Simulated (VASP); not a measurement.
# CdI2 (P-3m1) in VASP: a series of runs

Aim: see how the results for CdI2 move with the level of theory and the settings. Levels: PBEsol, PBE. Tasks: single point.

All numbers are computed with VASP 6.6.1; they aren't measurements. Logs are shortened: lines on timing, memory, paths and dates and some standing lists are left out, and cuts for length are marked.

### Step 1. The cell of the first run

Symmetry: P-3m1, No. 164, trigonal system. Conventional cell: a = 4.327 Å, b = 4.327 Å, c = 6.994 Å, α = 90.00°, β = 90.00°, γ = 120.00°. I (site symmetry 3m) has 3 Cd at 3.05 Å within 4.0 Å. Within 4.0 Å of Cd (site symmetry -3m) lie 6 I at 3.05 Å.

### Step 2. Single point, PBEsol (volume scaled by 1.06)

INCAR reads:

```
SYSTEM = CdI2
ALGO = Normal ; EDIFF = 1E-6
ENCUT = 500 ; GGA = PS
GGA_COMPAT = .False. ; ISIF = 2
ISMEAR = -1 ; LASPH = .True.
LCHARG = .False. ; LREAL = .False.
LWAVE = .False. ; NBANDS = 20
NELM = 120 ; PREC = Accurate
SIGMA = 0.05
```

KPOINTS reads:

```
k-points
0
Gamma
  7 7 4
  0 0 0
```

POSCAR reads:

```
CdI2
1.0
    4.3272368184      0.0000000000      0.0000000000
   -2.1636184092      3.7474970129      0.0000000000
    0.0000000000      0.0000000000      6.9935243490
I Cd
2 1
Direct
    0.6666666667      0.3333333333      0.7508000000
    0.3333333333      0.6666666667      0.2492000000
    0.0000000000      0.0000000000      0.0000000000
```

Potentials or basis: VASP PAW PBE potentials, release 64 (I, Cd).

The run is started by

```console
cat potpaw_PBE.64/I/POTCAR potpaw_PBE.64/Cd/POTCAR > POTCAR
mpirun -np 1 vasp_std > vasp.out
```

OUTCAR:

```text
SYSTEM = CdI2
   EDIFF = 1E-6
   ENCUT = 500
   GGA = PS
   ISIF = 2
   ISMEAR = -1
   LASPH = .True.
   LREAL = .False.
   NELM = 120
   PREC = Accurate

 ion  position               nearest neighbor table
   1  0.667  0.333  0.751-   3 3.05   3 3.05   3 3.05
   2  0.333  0.667  0.249-   3 3.05   3 3.05   3 3.05
   3  0.000  0.000  0.000-   1 3.05   2 3.05   2 3.05   1 3.05   1 3.05   2 3.05

  LATTYP: Found a hexagonal cell.
 ALAT       =     4.3272368184
 C/A-ratio  =     1.6161639962

  Lattice vectors:

 A1 = (   4.3272368184,   0.0000000000,   0.0000000000)
 A2 = (  -2.1636184092,   3.7474970129,   0.0000000000)
 A3 = (   0.0000000000,   0.0000000000,   6.9935243490)

Analysis of symmetry for initial positions (statically):
=====================================================================
 Subroutine PRICEL returns:
 Original cell was already a primitive cell.

 Routine SETGRP: Setting up the symmetry group for a
 hexagonal supercell.

 Subroutine GETGRP returns: Found 12 space group operations
 (whereof 12 operations were pure point group operations)
 out of a pool of 24 trial point group operations.

The static configuration has the point symmetry D_3d.

Analysis of symmetry for dynamics (positions and initial velocities):
=====================================================================
 Subroutine PRICEL returns:
 Original cell was already a primitive cell.

 Routine SETGRP: Setting up the symmetry group for a
 hexagonal supercell.

 Subroutine GETGRP returns: Found 12 space group operations
 (whereof 12 operations were pure point group operations)
 out of a pool of 24 trial point group operations.

The dynamic configuration has the point symmetry D_3d.

 Subroutine INISYM returns: Found 12 space group operations
 (whereof 12 operations are pure point group operations),
 and found     1 'primitive' translations

----------------------------------------------------------------------------------------

                                     Primitive cell

  volume of cell :     113.4091

  direct lattice vectors                    reciprocal lattice vectors
     4.327236818  0.000000000  0.000000000     0.231094355  0.133422388  0.000000000
    -2.163618409  3.747497013  0.000000000     0.000000000  0.266844776  0.000000000
     0.000000000  0.000000000  6.993524349     0.000000000  0.000000000  0.142989421

  length of vectors
     4.327236818  4.327236818  6.993524349     0.266844776  0.266844776  0.142989421

  position of ions in fractional coordinates (direct lattice)
     0.666666667  0.333333333  0.750800000
     0.333333333  0.666666667  0.249200000
     0.000000000  0.000000000  0.000000000

  ion indices of the primitive-cell ions
   primitive index   ion index
                 1           1
                 2           2
                 3           3

----------------------------------------------------------------------------------------

 KPOINTS: k-points

Automatic generation of k-mesh.
 Grid dimensions read from file:
 generate k-points for:    7    7    4

 Generating k-lattice:

  Cartesian coordinates                     Fractional coordinates (reciprocal lattice)
     0.033013479  0.019060341  0.000000000     0.142857143  0.000000000  0.000000000
     0.000000000  0.038120682  0.000000000     0.000000000  0.142857143  0.000000000
     0.000000000  0.000000000  0.035747355     0.000000000  0.000000000  0.250000000

  Length of vectors
     0.038120682  0.038120682  0.035747355

  Shift w.r.t. Gamma in fractional coordinates (k-lattice)
     0.000000000  0.000000000  0.000000000

 Subroutine IBZKPT returns following result:
 ===========================================

 Found     28 irreducible k-points:

 Following reciprocal coordinates:
            Coordinates               Weight
  0.000000  0.000000  0.000000      1.000000
  0.142857  0.000000  0.000000      6.000000
  0.285714 -0.000000  0.000000      6.000000
  0.428571  0.000000  0.000000      6.000000
  0.142857  0.142857  0.000000      6.000000
  0.285714  0.142857  0.000000     12.000000
[... 16 lines left out ...]
  0.285714 -0.000000  0.500000      6.000000
  0.428571  0.000000  0.500000      6.000000
 [... further k-points ...]
   k-points           NKPTS =     28   k-points in BZ     NKDIM =     28   number of bands    NBANDS=     20
   number of dos      NEDOS =    301   number of ions     NIONS =      3
   total plane-waves  NPLWV =  55296
   dimension x,y,z NGX =    32 NGY =   32 NGZ =   54
   dimension x,y,z NGXF=    64 NGYF=   64 NGZF=  108
   ions per type =               2   1
   NGX,Y,Z   is equivalent  to a cutoff of  12.29, 12.29, 12.84 a.u.
   NGXF,Y,Z  is equivalent  to a cutoff of  24.59, 24.59, 25.67 a.u.
 SYSTEM =  CdI2
   PREC   = accura    normal or accurate (medium, high low for compatibility)
   ISTART =      0    job   : 0-new  1-cont  2-samecut
   ICHARG =      2    charge: 1-file 2-atom 10-const
   ISPIN  =      1    spin polarized calculation?
   LNONCOLLINEAR =      F non collinear calculations
   LSORBIT =      F    spin-orbit coupling
   LASPH  =      T    aspherical Exc in radial PAW
   ENCUT  =  500.0 eV  36.75 Ry    6.06 a.u.   7.89  7.89 12.75*2*pi/ulx,y,z
   NELM   =    120;   NELMIN=  2; NELMDL= -5     # of ELM steps
   EDIFF  = 0.1E-05   stopping-criterion for ELM
   LREAL  =      F    real-space projection
   EDIFFG = 0.1E-04   stopping-criterion for IOM
   NSW    =      0    number of steps for IOM
   IBRION =     -1    ionic relax: 0-MD 1-quasi-New 2-CG
   NFREE  =      0    steps in history (QN), initial steepest desc. (CG)
   ISIF   =      2    stress and relaxation
   ISYM   =      2    0-nonsym 1-usesym 2-fastsym
   POTIM  = 0.5000    time-step for ionic-motion
   TEBEG  =    0.0;   TEEND  =   0.0 temperature during run
   PSTRESS=    0.0 pullay stress
   NELECT =      26.0000    total number of electrons
   NUPDOWN=      -1.0000    fix difference up-down
   EMIN   =  10.00;   EMAX   =-10.00  energy-range for DOS
   EFERMI =   0.00;   METHOD = LEGACY
   ISMEAR =    -1;   SIGMA  =   0.05  broadening in eV -4-tet -1-fermi 0-gaus
   EFERMI_NEDOS =   21; number of points for ismear=-14 and -15
   IALGO  =     38    algorithm
   IMIX   =      4    mixing-type and parameters
     AMIX     =   0.40;   BMIX     =  1.00
     AMIX_MAG =   1.60;   BMIX_MAG =  1.00
  volume/ion in A,a.u.               =      37.80       255.11
  Fermi-wavevector in a.u.,A,eV,Ry     =   1.001959  1.893428 13.659185  1.003922
  Thomas-Fermi vector in A             =   2.134415
   LORBIT       =      0    0 simple, 1 ext, 2 COOP (PROOUT), +10 PAW based schemes
   GGA     = PS    functional components
   LHFCALC =     F    Hartree Fock is set to
   AEXX    =    0.0000 exact exchange contribution
   IVDW    =     0    specifies the selected vdW correction
   LEPSILON=     F    determine dielectric tensor
   LRPA    =     F    only Hartree local field effects (RPA)
 non-spin polarized calculation
  energy-cutoff  :      500.00
  volume of cell :      113.41
 maximum number of plane-waves:      2900
   NGX = 15   NGY = 15   NGZ = 25

 number of electron      26.0000004 magnetization

 Free energy of the ion-electron system (eV)
  ---------------------------------------------------
  ext. energy  EPLUGINS =         0.00000000
  ---------------------------------------------------
  free energy    TOTEN  =        -6.32854357 eV

  energy without entropy =       -6.32854357  energy(sigma->0) =       -6.32854357

 E-fermi :   2.4809     XC(G=0):  -8.4955

 val. band max:        1.3653613482   @ k =   0.1429   0.0000   0.2500
 cond. band min:       3.5506224048   @ k =   0.0000   0.0000   0.0000
 fundamental gap:      2.1852610566
 Fermi energy:         2.4808555034

 k-point     1 :       0.0000    0.0000    0.0000
  band No.  band energies     occupation
      1     -10.5297      2.00000
      2      -9.9228      2.00000
      3      -6.0709      2.00000
      4      -6.0709      2.00000
      5      -5.9690      2.00000
      6      -5.9011      2.00000
[... 12 lines left out ...]
     19      10.1067      0.00000
     20      10.4279      0.00000

 k-point     2 :       0.1429    0.0000    0.0000
  band No.  band energies     occupation
      1     -10.4431      2.00000
      2      -9.9094      2.00000
      3      -6.0585      2.00000
      4      -6.0304      2.00000
      5      -5.9518      2.00000
      6      -5.9052      2.00000
[... 12 lines left out ...]
     19       9.6112      0.00000
     20      10.2500      0.00000

 k-point     3 :       0.2857   -0.0000    0.0000
  band No.  band energies     occupation
      1     -10.2284      2.00000
      2      -9.8858      2.00000
      3      -6.0412      2.00000
      4      -5.9727      2.00000
      5      -5.9088      2.00000
      6      -5.8792      2.00000
[... 12 lines left out ...]
     19       9.3874      0.00000
     20      10.2356      0.00000

 k-point     4 :       0.4286    0.0000    0.0000
  band No.  band energies     occupation
      1     -10.0095      2.00000
      2      -9.8965      2.00000
      3      -6.0381      2.00000
      4      -5.9755      2.00000
      5      -5.8949      2.00000
      6      -5.8516      2.00000
[... 12 lines left out ...]
     19      10.1040      0.00000
     20      10.7632      0.00000

 k-point     5 :       0.1429    0.1429    0.0000
  band No.  band energies     occupation
      1     -10.2923      2.00000
      2      -9.8902      2.00000
      3      -6.0424      2.00000
      4      -5.9704      2.00000
      5      -5.9289      2.00000
      6      -5.8997      2.00000
[... 12 lines left out ...]
     19       8.7472      0.00000
     20      10.6372      0.00000
[... 353 lines left out ...]
      6      -5.9012      2.00000
[... 12 lines left out ...]
     19       9.6141      0.00000
     20       9.8430      0.00000

 k-point    22 :       0.1429    0.0000    0.5000
  band No.  band energies     occupation
      1     -10.3004      2.00000
      2     -10.0803      2.00000
      3      -6.0584      2.00000
      4      -6.0387      2.00000
      5      -5.9462      2.00000
      6      -5.9057      2.00000
[... 12 lines left out ...]
     19       9.2162      0.00000
     20       9.9572      0.00000

 k-point    23 :       0.2857   -0.0000    0.5000
  band No.  band energies     occupation
      1     -10.1179      2.00000
      2     -10.0054      2.00000
      3      -6.0418      2.00000
      4      -5.9793      2.00000
      5      -5.9058      2.00000
      6      -5.8916      2.00000
[... 12 lines left out ...]
     19       9.5681      0.00000
     20      10.0982      0.00000

 k-point    24 :       0.4286    0.0000    0.5000
  band No.  band energies     occupation
      1      -9.9908      2.00000
      2      -9.9113      2.00000
      3      -6.0392      2.00000
      4      -5.9789      2.00000
      5      -5.8905      2.00000
      6      -5.8516      2.00000
[... 12 lines left out ...]
     19      10.5867      0.00000
     20      10.7277      0.00000

 [... further k-points ...]
[... 5 lines left out ...]
  --------------------------------------------------------------------------------------
  -------------------------------------------------------------------------------------
  Total       -1.4373354     -1.4373354     -1.2800466      0.0000000      0.0000000      0.0000000
  in kB      -20.3058257    -20.3058257    -18.0837426      0.0000000      0.0000000      0.0000000
  external PRESSURE =     -19.5651313 kB  Pullay stress =       0.0000000 kB

 VOLUME and BASIS-vectors are now :
 -----------------------------------------------------------------------------
  energy-cutoff  :      500.00
  volume of cell :      113.41
      direct lattice vectors                 reciprocal lattice vectors
     4.327236818  0.000000000  0.000000000     0.231094355  0.133422388  0.000000000
    -2.163618409  3.747497013  0.000000000     0.000000000  0.266844776  0.000000000
     0.000000000  0.000000000  6.993524349     0.000000000  0.000000000  0.142989421

 POSITION                                       TOTAL-FORCE (eV/Angst)
 -----------------------------------------------------------------------------------
      2.16362      1.24917      5.25074         0.000000      0.000000      0.360842
     -0.00000      2.49833      1.74279        -0.000000     -0.000000     -0.360842
      0.00000      0.00000      0.00000         0.000000      0.000000      0.000000
 -----------------------------------------------------------------------------------
    total drift:                                0.000000     -0.000000     -0.000000

  FREE ENERGIE OF THE ION-ELECTRON SYSTEM (eV)
  ---------------------------------------------------
  free  energy   TOTEN  =        -6.3285435700 eV

  energy  without entropy=       -6.3285435700  energy(sigma->0) =       -6.32854357
```

Run time: 38 s. Hardware: 1 thread of Intel Xeon Platinum 8259CL at 2.50GHz (Skylake/Cascade Lake), shared host; peak memory 0.25 GiB.

Results:

| Item | Value |
| --- | --- |
| Free energy | -6.3285 eV |
| Pressure | -2.0 GPa |
| Largest force | 0.361 eV/Å |
| Band gap on the k mesh | 2.19 eV, indirect (least direct gap 2.29 eV) |

Forces on the atoms (eV/Å):
```
I    0.000  0.000  0.361
I    0.000  0.000 -0.361
Cd   0.000  0.000  0.000
```

Stress tensor (GPa, compression positive):
```
-2.03  0.00  0.00
 0.00 -2.03  0.00
 0.00  0.00 -1.81
```

Levels at points of the mesh, in eV from the valence-band top:
| k point | band 9 | band 10 | band 11 | band 12 | band 13 | band 14 | band 15 | band 16 | band 17 | band 18 |
| --- | --- | --- | --- | --- | --- | --- | --- | --- | --- | --- |
| (0.00, 0.00, 0.00) | -0.27 | -0.27 | -0.15 | -0.15 | -0.11 | 2.19 | 4.36 | 6.23 | 6.23 | 8.21 |
| (0.00, 0.00, 0.50) | -1.43 | -0.38 | -0.38 | -0.02 | -0.02 | 3.27 | 4.35 | 6.04 | 6.04 | 7.67 |

Caveat: the PAW data sets were made with another functional, which shifts forces and pressure a little; spin-orbit coupling is left out, which moves the levels of the heavy elements; this functional lacks dispersion, which binds the layers, so the pressure and a relaxed spacing across them are unreliable. A k mesh can miss the band edges.

### Step 3. Single point, PBE (volume scaled by 0.94)

INCAR reads:

```
PREC = Accurate
ENCUT = 500
EDIFF = 1E-6
ISMEAR = -1
SIGMA = 0.05
LREAL = F
LASPH = T
NELM = 120
ALGO = Normal
ISIF = 2
LWAVE = F
LCHARG = F
GGA = PE
NBANDS = 20
GGA_COMPAT = F
```

KPOINTS reads:

```
regular mesh
0
Gamma
  7 7 4
```

POSCAR reads:

```
CdI2
1.0
    4.1573634454      0.0000000000      0.0000000000
   -2.0786817227      3.6003823565      0.0000000000
    0.0000000000      0.0000000000      6.7189811197
I Cd
2 1
Direct
    0.6666666667      0.3333333333      0.7508000000
    0.3333333333      0.6666666667      0.2492000000
    0.0000000000      0.0000000000      0.0000000000
```

Potentials or basis: VASP PAW PBE potentials, release 64 (I, Cd).

The run is started by

```console
cat potpaw_PBE.64/I/POTCAR potpaw_PBE.64/Cd/POTCAR > POTCAR
mpirun -np 1 vasp_std > vasp.out
```

Wall time 22 s (1 thread of Intel Xeon 6975P-C (Granite Rapids), shared host); peak memory 0.22 GiB.

Results (log left out):

- Free energy: -5.3546 eV
- Pressure: 4.7 GPa
- Largest force: 0.534 eV/Å
- Band gap on the k mesh: 2.46 eV, indirect (least direct gap 2.78 eV)

Forces in eV/Å, atoms in the order of the input:
```
I    0.000  0.000 -0.534
I    0.000  0.000  0.534
Cd   0.000  0.000  0.000
```

Stress tensor (GPa, compression positive):
```
4.75 0.00 0.00
0.00 4.75 0.00
0.00 0.00 4.66
```

Levels at points of the mesh, in eV from the valence-band top:
| k point | band 9 | band 10 | band 11 | band 12 | band 13 | band 14 | band 15 | band 16 | band 17 | band 18 |
| --- | --- | --- | --- | --- | --- | --- | --- | --- | --- | --- |
| (0.00, 0.00, 0.00) | -0.37 | -0.37 | -0.18 | -0.18 | -0.17 | 2.69 | 4.40 | 6.33 | 6.33 | 8.39 |
| (0.00, 0.00, 0.50) | -1.82 | -0.51 | -0.51 | -0.01 | -0.01 | 3.89 | 4.50 | 6.10 | 6.10 | 7.82 |

Caveat: spin-orbit coupling is left out, which moves the levels of the heavy elements; this functional lacks dispersion, which binds the layers, so the pressure and a relaxed spacing across them are unreliable.

[end of part 1 of 2]
